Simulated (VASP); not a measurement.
# AgBr (Fm-3m) in VASP: a series of runs

Runs on AgBr. Level: r2SCAN. Tasks: relaxation of cell and atoms.

Everything below comes from runs of VASP 6.6.1. Logs are shortened: lines on timing, memory, paths and dates and some standing lists are left out, and cuts for length are marked.

**1. The cell of the first run**

It takes space group Fm-3m (No. 225, cubic). The conventional cell has a = 5.785 Å, b = 5.785 Å, c = 5.785 Å, α = 90.00°, β = 90.00°, γ = 90.00°. Within 3.8 Å of Ag (site symmetry m-3m) lie 6 Br at 2.89 Å. Br (site symmetry m-3m) has 6 Ag at 2.89 Å within 3.8 Å.

**2. Relaxation of cell and atoms, r2SCAN, target pressure -2 GPa, at which the enthalpy is minimised**

The input, POSCAR:

```
AgBr
1.0
    2.8925452821      2.8925452821      0.0000000000
   -2.8925452821      2.8925452821      0.0000000000
    0.0000000000      2.8925452821      2.8925452821
Ag Br
1 1
Direct
    0.0000000000      0.0000000000      0.0000000000
    0.5000000000      0.5000000000      0.0000000000
```

The input, INCAR.step1:

```
SYSTEM = AgBr
  PREC = Accurate
  ENCUT = 550
  ISMEAR = 0
  SIGMA = 0.01
  LREAL = .FALSE.
  LASPH = .TRUE.
  NELM = 120
  GGA = PE
  ALGO = Normal
  EDIFF = 1E-5
  LWAVE = .TRUE.
  LCHARG = .FALSE.
  GGA_COMPAT = .FALSE.
  IBRION = 2
  ISIF = 3
  EDIFFG = -0.005
  NELMIN = 4
  NSW = 100
```

The input, INCAR.step2:

```
SYSTEM = AgBr
  PREC = Accurate
  ENCUT = 550
  EDIFF = 1E-7
  ISMEAR = 0
  SIGMA = 0.01
  LREAL = .FALSE.
  LASPH = .TRUE.
  NELM = 120
  ALGO = Normal
  ISIF = 3
  LWAVE = .FALSE.
  LCHARG = .FALSE.
  METAGGA = R2SCAN
  LMIXTAU = .TRUE.
  IBRION = 2
  NSW = 100
  EDIFFG = -0.002
  PSTRESS = -20.0
  ISTART = 1
  GGA_COMPAT = .FALSE.
  NELMIN = 4
```

The input, KPOINTS:

```
Automatic mesh
0
G
  8 8 8
  0 0 0
```

Potentials or basis: VASP PAW PBE potentials, release 64 (Ag, Br).

Launch:

```console
cat potpaw_PBE.64/Ag/POTCAR potpaw_PBE.64/Br/POTCAR > POTCAR
cp INCAR.step1 INCAR
mpirun -np 1 vasp_std > vasp.out
cp INCAR.step2 INCAR
mpirun -np 1 vasp_std > vasp.out
```

OUTCAR:

```text
SYSTEM = AgBr
   PREC = Accurate
   ENCUT = 550
   EDIFF = 1E-7
   ISMEAR = 0
   LREAL = .FALSE.
   LASPH = .TRUE.
   NELM = 120
   ISIF = 3
   METAGGA = R2SCAN
   IBRION = 2
   NSW = 100
   EDIFFG = -0.002
   PSTRESS = -20.0
   ISTART = 1
   NELMIN = 4

 ion  position               nearest neighbor table
   1  0.000  0.000  0.000-   2 2.89   2 2.89   2 2.89   2 2.89   2 2.89   2 2.89
   2  0.500  0.500  0.000-   1 2.89   1 2.89   1 2.89   1 2.89   1 2.89   1 2.89

  LATTYP: Found a face centered cubic cell.
 ALAT       =     5.7850905642

  Lattice vectors:

 A1 = (   0.0000000000,   2.8925452821,   2.8925452821)
 A2 = (   2.8925452821,   0.0000000000,   2.8925452821)
 A3 = (   2.8925452821,   2.8925452821,   0.0000000000)

Analysis of symmetry for initial positions (statically):
=====================================================================
 Subroutine PRICEL returns:
 Original cell was already a primitive cell.

 Routine SETGRP: Setting up the symmetry group for a
 face centered cubic supercell.

 Subroutine GETGRP returns: Found 48 space group operations
 (whereof 48 operations were pure point group operations)
 out of a pool of 48 trial point group operations.

The static configuration has the point symmetry O_h .

Analysis of symmetry for dynamics (positions and initial velocities):
=====================================================================
 Subroutine PRICEL returns:
 Original cell was already a primitive cell.

 Routine SETGRP: Setting up the symmetry group for a
 face centered cubic supercell.

 Subroutine GETGRP returns: Found 48 space group operations
 (whereof 48 operations were pure point group operations)
 out of a pool of 48 trial point group operations.

The dynamic configuration has the point symmetry O_h .

 Subroutine INISYM returns: Found 48 space group operations
 (whereof 48 operations are pure point group operations),
 and found     1 'primitive' translations

----------------------------------------------------------------------------------------

                                     Primitive cell

  volume of cell :      48.4028

  direct lattice vectors                    reciprocal lattice vectors
     2.892545282  2.892545282  0.000000000     0.172858141  0.172858141 -0.172858141
    -2.892545282  2.892545282  0.000000000    -0.172858141  0.172858141 -0.172858141
     0.000000000  2.892545282  2.892545282     0.000000000  0.000000000  0.345716282

  length of vectors
     4.090676768  4.090676768  4.090676768     0.299399083  0.299399083  0.345716282

  position of ions in fractional coordinates (direct lattice)
     0.000000000  0.000000000  0.000000000
     0.500000000  0.500000000  0.000000000

  ion indices of the primitive-cell ions
   primitive index   ion index
                 1           1
                 2           2

----------------------------------------------------------------------------------------

 KPOINTS: Automatic mesh

Automatic generation of k-mesh.
 Grid dimensions read from file:
 generate k-points for:    8    8    8

 Generating k-lattice:

  Cartesian coordinates                     Fractional coordinates (reciprocal lattice)
     0.021607268  0.021607268 -0.021607268     0.125000000  0.000000000  0.000000000
    -0.021607268  0.021607268 -0.021607268     0.000000000  0.125000000  0.000000000
     0.000000000  0.000000000  0.043214535     0.000000000  0.000000000  0.125000000

  Length of vectors
     0.037424885  0.037424885  0.043214535

  Shift w.r.t. Gamma in fractional coordinates (k-lattice)
     0.000000000  0.000000000  0.000000000

 Subroutine IBZKPT returns following result:
 ===========================================

 Found     29 irreducible k-points:

 Following reciprocal coordinates:
            Coordinates               Weight
  0.000000  0.000000  0.000000      1.000000
  0.125000  0.000000  0.000000      8.000000
  0.250000  0.000000  0.000000      8.000000
  0.375000  0.000000  0.000000      8.000000
  0.500000  0.000000  0.000000      4.000000
  0.125000  0.125000  0.000000     12.000000
[... 16 lines left out ...]
  0.375000  0.250000  0.125000     48.000000
  0.500000  0.250000  0.125000     24.000000
 [... further k-points ...]
   k-points           NKPTS =     29   k-points in BZ     NKDIM =     29   number of bands    NBANDS=     13
   number of dos      NEDOS =    301   number of ions     NIONS =      2
   total plane-waves  NPLWV =  32768
   dimension x,y,z NGX =    32 NGY =   32 NGZ =   32
   dimension x,y,z NGXF=    64 NGYF=   64 NGZF=   64
   ions per type =               1   1
   NGX,Y,Z   is equivalent  to a cutoff of  13.00, 13.00, 13.00 a.u.
   NGXF,Y,Z  is equivalent  to a cutoff of  26.01, 26.01, 26.01 a.u.
 SYSTEM =  AgBr
   PREC   = accura    normal or accurate (medium, high low for compatibility)
   ISTART =      1    job   : 0-new  1-cont  2-samecut
   ICHARG =      0    charge: 1-file 2-atom 10-const
   ISPIN  =      1    spin polarized calculation?
   LNONCOLLINEAR =      F non collinear calculations
   LSORBIT =      F    spin-orbit coupling
   LASPH  =      T    aspherical Exc in radial PAW
   ENCUT  =  550.0 eV  40.42 Ry    6.36 a.u.   7.82  7.82  7.82*2*pi/ulx,y,z
   NELM   =    120;   NELMIN=  4; NELMDL=  0     # of ELM steps
   EDIFF  = 0.1E-06   stopping-criterion for ELM
   LREAL  =      F    real-space projection
   EDIFFG = -.2E-02   stopping-criterion for IOM
   NSW    =    100    number of steps for IOM
   IBRION =      2    ionic relax: 0-MD 1-quasi-New 2-CG
   NFREE  =      1    steps in history (QN), initial steepest desc. (CG)
   ISIF   =      3    stress and relaxation
   ISYM   =      2    0-nonsym 1-usesym 2-fastsym
   POTIM  = 0.5000    time-step for ionic-motion
   TEBEG  =    0.0;   TEEND  =   0.0 temperature during run
   PSTRESS=  -20.0 pullay stress
   NELECT =      18.0000    total number of electrons
   NUPDOWN=      -1.0000    fix difference up-down
   EMIN   =  10.00;   EMAX   =-10.00  energy-range for DOS
   EFERMI =   0.00;   METHOD = LEGACY
   ISMEAR =     0;   SIGMA  =   0.01  broadening in eV -4-tet -1-fermi 0-gaus
   EFERMI_NEDOS =   21; number of points for ismear=-14 and -15
   IALGO  =     38    algorithm
   IMIX   =      4    mixing-type and parameters
     AMIX     =   0.40;   BMIX     =  1.00
     AMIX_MAG =   1.60;   BMIX_MAG =  1.00
  volume/ion in A,a.u.               =      24.20       163.32
  Fermi-wavevector in a.u.,A,eV,Ry     =   1.177268  2.224715 18.857144  1.385961
  Thomas-Fermi vector in A             =   2.313618
   LORBIT       =      0    0 simple, 1 ext, 2 COOP (PROOUT), +10 PAW based schemes
   METAGGA = R2SCAN    functional components
   LHFCALC =     F    Hartree Fock is set to
   AEXX    =    0.0000 exact exchange contribution
   IVDW    =     0    specifies the selected vdW correction
   LEPSILON=     F    determine dielectric tensor
   LRPA    =     F    only Hartree local field effects (RPA)
 conjugate gradient relaxation of ions
 non-spin polarized calculation
 Gauss-broadening in eV      SIGMA  =   0.01
  energy-cutoff  :      550.00
  volume of cell :       48.40
 maximum number of plane-waves:      1428
   NGX = 15   NGY = 15   NGZ = 15

--------------------------------------- Ionic step        1  -------------------------------------------

 number of electron      17.9999999 magnetization

 Free energy of the ion-electron system (eV)
  ---------------------------------------------------
  ext. energy  EPLUGINS =         0.00000000
  ---------------------------------------------------
  free energy    TOTEN  =       -35.51435484 eV

  energy without entropy =      -35.51435484  energy(sigma->0) =      -35.51435484

------------------------ aborting loop because EDIFF is reached ----------------------------------------

  FORCE on cell =-STRESS in cart. coord.  units (eV):
  Direction    XX          YY          ZZ          XY          YZ          ZX
  --------------------------------------------------------------------------------------
  -------------------------------------------------------------------------------------
  Total       -0.0172977     -0.0172977     -0.0172977     -0.0000000      0.0000000      0.0000000
  in kB       -0.5725686     -0.5725686     -0.5725686     -0.0000000      0.0000000      0.0000000
  external PRESSURE =      19.4274314 kB  Pullay stress =     -20.0000000 kB
[... 23 lines left out ...]
  enthalpy is  TOTEN    =       -36.1185676228 eV   P V=       -0.6042127818

--------------------------------------- Ionic step        2  -------------------------------------------

 number of electron      18.0000001 magnetization

 E-fermi :   2.6039     XC(G=0): -10.0206

 val. band max:        2.5341366765   @ k =   0.5000   0.0000   0.0000
 cond. band min:       3.7855374359   @ k =   0.0000   0.0000   0.0000
 fundamental gap:      1.2514007594
 Fermi energy:         2.6039045059

 k-point     1 :       0.0000    0.0000    0.0000
  band No.  band energies     occupation
      1     -12.6519      2.00000
      2       0.0197      2.00000
      3       0.0197      2.00000
      4       0.0197      2.00000
      5       0.0280      2.00000
      6       0.0280      2.00000
      7       0.7462      2.00000
      8       0.7462      2.00000
      9       0.7462      2.00000
     10       3.7855      0.00000
     11      12.9647      0.00000
     12      12.9647      0.00000
     13      12.9647      0.00000
[... 435 lines left out ...]
  FREE ENERGIE OF THE ION-ELECTRON SYSTEM (eV)
  ---------------------------------------------------
  free  energy   TOTEN  =       -35.4977872453 eV

  energy  without entropy=      -35.4977872453  energy(sigma->0) =      -35.49778725

  enthalpy is  TOTEN    =       -36.1323921007 eV   P V=       -0.6346048553

[... ionic steps 4 to 14 ...]

--------------------------------------- Ionic step       15  -------------------------------------------

 number of electron      18.0000001 magnetization

------------------------ aborting loop because EDIFF is reached ----------------------------------------

  FORCE on cell =-STRESS in cart. coord.  units (eV):
  Direction    XX          YY          ZZ          XY          YZ          ZX
  --------------------------------------------------------------------------------------
  -------------------------------------------------------------------------------------
  Total       -0.6287932     -0.6287932     -0.6287932      0.0000000      0.0000000     -0.0000000
  in kB      -19.8336513    -19.8336513    -19.8336513      0.0000000      0.0000000     -0.0000000
  external PRESSURE =       0.1663487 kB  Pullay stress =     -20.0000000 kB
[... 61 lines left out ...]
  enthalpy is  TOTEN    =       -36.1323926018 eV   P V=       -0.6341322535

--------------------------------------- Ionic step       17  -------------------------------------------

 number of electron      18.0000001 magnetization

 Free energy of the ion-electron system (eV)
  ---------------------------------------------------
  ext. energy  EPLUGINS =         0.00000000
  ---------------------------------------------------
  free energy    TOTEN  =       -35.49813018 eV

  energy without entropy =      -35.49813018  energy(sigma->0) =      -35.49813018

 E-fermi :   2.5290     XC(G=0):  -9.9870

 val. band max:        2.4608247452   @ k =   0.5000   0.0000   0.0000
 cond. band min:       3.7136337562   @ k =   0.0000   0.0000   0.0000
 fundamental gap:      1.2528090110
 Fermi energy:         2.5290439079

 k-point     1 :       0.0000    0.0000    0.0000
  band No.  band energies     occupation
      1     -12.6861      2.00000
      2      -0.0301      2.00000
      3      -0.0301      2.00000
      4      -0.0301      2.00000
      5      -0.0216      2.00000
      6      -0.0216      2.00000
      7       0.6959      2.00000
      8       0.6959      2.00000
      9       0.6959      2.00000
     10       3.7136      0.00000
     11      12.8924      0.00000
     12      12.8924      0.00000
     13      12.8924      0.00000
[... 397 lines left out ...]
  FREE ENERGIE OF THE ION-ELECTRON SYSTEM (eV)
  ---------------------------------------------------
  free  energy   TOTEN  =       -35.4981301807 eV

  energy  without entropy=      -35.4981301807  energy(sigma->0) =      -35.49813018

  enthalpy is  TOTEN    =       -36.1323930026 eV   P V=       -0.6342628219

 reached required accuracy - stopping structural energy minimisation
```

It took 9.9 min on 1 thread of Intel Xeon Platinum 8375C at 2.90GHz (Ice Lake), shared host; peak memory 0.21 GiB.

What came out:

```
Free energy                                                : -35.4981 eV
Relaxed volume                                             : 25.41 Å³/atom
Relaxed cell                                               : a = 4.157 Å, b = 4.157 Å, c = 4.157 Å, α = 60.00°, β = 60.00°, γ = 90.00°
Space group after relaxing (to 0.1 Å)                      : Fm-3m (No. 225)
Energy change on relaxing (the run minimises the enthalpy) : +8.1 meV/atom
Ionic steps                                                : 17
Pressure after relaxing                                    : -2.0 GPa
Band gap on the k mesh                                     : 1.25 eV (least direct gap 3.02 eV)
```

The path:
| step | energy change (eV) | largest force (eV/Å) | pressure (GPa) | volume (Å³) |
| --- | --- | --- | --- | --- |
| 1 | 0.0000 | 0.0000 | -0.06 | 48.40 |
| 2 | 0.0124 | 0.0000 | -1.77 | 50.49 |
| 3 | 0.0166 | 0.0000 | -2.02 | 50.84 |
| 4 | 0.0160 | 0.0000 | -1.98 | 50.79 |
| 5 | 0.0160 | 0.0000 | -1.98 | 50.79 |
| 6 | 0.0160 | 0.0000 | -1.98 | 50.79 |
| 7 | 0.0160 | 0.0000 | -1.98 | 50.79 |
| 8 | 0.0160 | 0.0000 | -1.98 | 50.79 |
| 9 | 0.0160 | 0.0000 | -1.98 | 50.79 |
| 10 | 0.0160 | 0.0000 | -1.98 | 50.79 |
| 11 | 0.0160 | 0.0000 | -1.98 | 50.79 |
| 12 | 0.0160 | 0.0000 | -1.98 | 50.79 |
| 13 | 0.0160 | 0.0000 | -1.98 | 50.79 |
| 14 | 0.0160 | 0.0000 | -1.98 | 50.79 |
| 15 | 0.0160 | 0.0000 | -1.98 | 50.79 |
| 16 | 0.0161 | 0.0000 | -1.99 | 50.80 |
| 17 | 0.0162 | 0.0000 | -2.00 | 50.81 |

Final structure:
```
Ag Br
1.0
     2.93972    2.93972    0.00000
    -2.93972    2.93972    0.00000
     0.00000    2.93972    2.93972
Ag Br
1 1
Direct
  0.00000 0.00000 0.00000
  0.50000 0.50000 0.00000
```

Levels at points of the mesh, in eV from the valence-band top:
```tsv
k point	band 7	band 8	band 9	band 10	band 11	band 12
(0.00, 0.00, 0.00)	-1.76	-1.76	-1.76	1.25	10.43	10.43
(0.50, 0.00, 0.00)	-1.92	0.00	0.00	4.43	6.80	7.50
(0.50, 0.50, 0.00)	-2.16	-2.16	-2.07	2.29	7.53	9.40
```

Caveat: the cell is relaxed towards a set pressure, so the run minimises the enthalpy, not the energy; the PAW data sets were made with another functional, which shifts forces and pressure a little. A k mesh can miss the band edges.

**3. Relaxation of cell and atoms, r2SCAN, target pressure 2 GPa, at which the enthalpy is minimised**

POSCAR is that of step 2.

The input, INCAR.step1:

```
  PREC = Accurate
  ENCUT = 550
  ISMEAR = 0
  SIGMA = 0.01
  LREAL = False
  LASPH = True
  NELM = 120
  GGA = PE
  ALGO = Normal
  EDIFF = 1E-5
  LWAVE = True
  LCHARG = False
  GGA_COMPAT = False
  IBRION = 2
  ISIF = 3
  EDIFFG = -0.005
  NELMIN = 4
  NSW = 100
```

The input, INCAR.step2:

```
  PREC = Accurate
  ENCUT = 550
  EDIFF = 1E-7
  ISMEAR = 0
  SIGMA = 0.01
  LREAL = False
  LASPH = True
  NELM = 120
  ALGO = Normal
  ISIF = 3
  LWAVE = False
  LCHARG = False
  METAGGA = R2SCAN
  LMIXTAU = True
  IBRION = 2
  NSW = 100
  EDIFFG = -0.002
  PSTRESS = 20.0
  ISTART = 1
  GGA_COMPAT = False
  NELMIN = 4
```

The input, KPOINTS:

```
regular mesh
0
Gamma
  8 8 8
```

Potentials or basis: VASP PAW PBE potentials, release 64 (Ag, Br).

Launch:

```console
cat potpaw_PBE.64/Ag/POTCAR potpaw_PBE.64/Br/POTCAR > POTCAR
cp INCAR.step1 INCAR
mpirun -np 1 vasp_std > vasp.out
cp INCAR.step2 INCAR
mpirun -np 1 vasp_std > vasp.out
```

Run time: 3.3 min. Hardware: 1 thread of Intel Xeon Platinum 8375C at 2.90GHz (Ice Lake), shared host; peak memory 0.21 GiB.

It converged, with:

```yaml
Free_energy: -35.5032 eV
Relaxed_volume: 23.24 Å³/atom
Relaxed_cell: a = 4.036 Å, b = 4.036 Å, c = 4.036 Å, α = 60.00°, β = 60.00°, γ = 90.00°
Space_group_after_relaxing_to_0.1_Å: Fm-3m (No. 225)
Energy_change_on_relaxing_the_run_minimises_the_enthalpy: +5.6 meV/atom
Ionic_steps: 3
Pressure_after_relaxing: 2.0 GPa
Band_gap_on_the_k_mesh: 1.25 eV (least direct gap 3.35 eV)
```

Step by step:
```
step  energy change (eV)  largest force (eV/Å)  pressure (GPa)  volume (Å³)
   1              0.0000                0.0000           -0.06        48.40
   2              0.0140                0.0000            2.27        46.26
   3              0.0111                0.0000            2.00        46.47
```

Final structure:
```
Ag Br
1.0
     2.85360    2.85360    0.00000
    -2.85360    2.85360    0.00000
     0.00000    2.85360    2.85360
Ag Br
1 1
Direct
  0.00000 0.00000 0.00000
  0.50000 0.50000 0.00000
```

Levels at points of the mesh, in eV from the valence-band top:
| k point | band 6 | band 7 | band 8 | band 9 | band 10 | band 11 | band 12 | band 13 |
| --- | --- | --- | --- | --- | --- | --- | --- | --- |
| (0.00, 0.00, 0.00) | -2.85 | -2.10 | -2.10 | -2.10 | 1.25 | 10.41 | 10.41 | 10.41 |
| (0.50, 0.00, 0.00) | -2.54 | -2.18 | 0.00 | 0.00 | 4.19 | 7.33 | 7.33 | 7.34 |
| (0.50, 0.50, 0.00) | -2.69 | -2.44 | -2.44 | -2.29 | 2.10 | 7.39 | 9.80 | 11.98 |

Caveat: the cell is relaxed towards a set pressure, so the run minimises the enthalpy, not the energy; the PAW data sets were made with another functional, which shifts forces and pressure a little. A k mesh can miss the band edges.

[end of part 1 of 2]
